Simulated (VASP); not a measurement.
Input of a VASP 6.6.1 run:

The input INCAR:

```
SYSTEM = HfO2
ALGO = Normal
DIPOL = 0.5 0.5 0.500
EDIFF = 1E-6
ENCUT = 520
GGA = PE
GGA_COMPAT = .False.
IDIPOL = 3
ISIF = 2
ISMEAR = 0
IVDW = 12
LASPH = .True.
LCHARG = .False.
LDIPOL = .True.
LREAL = .False.
LWAVE = .False.
NBANDS = 18
NELM = 120
NELMDL = -8
PREC = Accurate
SIGMA = 0.1
```

The input KPOINTS:

```
k-points
0
Gamma
  9 9 1
  0 0 0
```

The input POSCAR:

```
HfO2
1.0
    3.1091090363      0.0000000000      0.0000000000
   -1.5545545182      2.6925674086      0.0000000000
    0.0000000000      0.0000000000     32.0000000000
Hf O
1 2
Direct
    0.0000000000      0.0000000000      0.5000000000
    0.3333333333      0.6666666667      0.5364349045
    0.3333333333      0.6666666667      0.4635650955
```

Potentials or basis: VASP PAW PBE potentials, release 64 (Hf_pv, O).

The run is started by

```console
$ cat potpaw_PBE.64/Hf_pv/POTCAR potpaw_PBE.64/O/POTCAR > POTCAR
$ mpirun -np 1 vasp_std > vasp.out
```

Problem. What does it give for the largest force?

Solution. 0.155 eV/Å.

Problem. Predict the band gap on the k mesh.

Solution. 2.09 eV (least direct gap 2.13 eV).

Problem. Predict the dispersion energy per atom.

Solution. -0.115 eV.

Forces in eV/Å, atoms in the order of the input:
```
Hf   0.000  0.000  0.000
O    0.000  0.000 -0.155
O    0.000  0.000  0.155
```

Caveat: spin-orbit coupling is left out, which moves the levels of the heavy elements.

Run time: the PBE+D3(BJ) single point behind this (3 atoms in its input) took 90 s on one MPI rank of Intel Xeon Platinum 8259CL (Skylake/Cascade Lake). The host was shared, so the time is rough.
